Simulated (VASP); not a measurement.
Input of a VASP 6.6.1 run:

Contents of INCAR:

```
SYSTEM = PrTaF2
ALGO = Normal
EDIFF = 1E-6
ENCUT = 600
GGA = PE
GGA_COMPAT = .FALSE.
ISIF = 2
ISMEAR = 0
LASPH = .TRUE.
LCHARG = .FALSE.
LMAXMIX = 6
LREAL = .FALSE.
LWAVE = .FALSE.
NBANDS = 27
NELM = 200
PREC = Accurate
SIGMA = 0.1
```

Contents of KPOINTS:

```
k-points
0
G
  6 6 4
  0 0 0
```

File POSCAR:

```
PrTaF2
1.0
    3.1608488078      0.0000000000      0.0000000000
    0.0000000000      3.1608488078      0.0000000000
    0.0000000000      0.0000000000      6.6976761294
Pr Ta F
1 1 2
Direct
    0.0000000000      0.0000000000      0.0000000000
    0.5000000000      0.5000000000      0.5000000000
    0.5000000000      0.5000000000      0.1745400225
    0.5000000000      0.5000000000      0.8254599775
```

Potentials or basis: VASP PAW PBE potentials, release 64 (Pr, Ta_pv, F).

Run with:

```console
$ cat potpaw_PBE.64/Pr/POTCAR potpaw_PBE.64/Ta_pv/POTCAR potpaw_PBE.64/F/POTCAR > POTCAR
$ mpirun -np 1 vasp_std > vasp.out
```

**Question.** Predict the largest force.

**Answer.** 0.057 eV/Å.

**Question.** Predict the band gap on the k mesh.

**Answer.** Zero (bands 19 and 20 overlap by 0.19 eV).

**Question.** Predict the pressure.

**Answer.** -4.5 GPa.

Forces on the atoms (eV/Å):
```
Pr   0.000  0.000  0.000
Ta   0.000  0.000  0.000
F    0.000  0.000 -0.057
F    0.000  0.000  0.057
```

Caveat: the cell stands under tension; spin-orbit coupling is left out, which moves the levels of the heavy elements; the run has no spin polarisation; semilocal functionals describe open f shells poorly, which spoils levels, moments and volumes. With open d or f shells a metallic result of PBE can be an artefact of self-interaction; +U or a hybrid may open a gap.

Run time: the PBE single point behind this (4 atoms in its input) took 2.2 min on one MPI rank of Intel Xeon 8481C. The host was shared with other jobs.
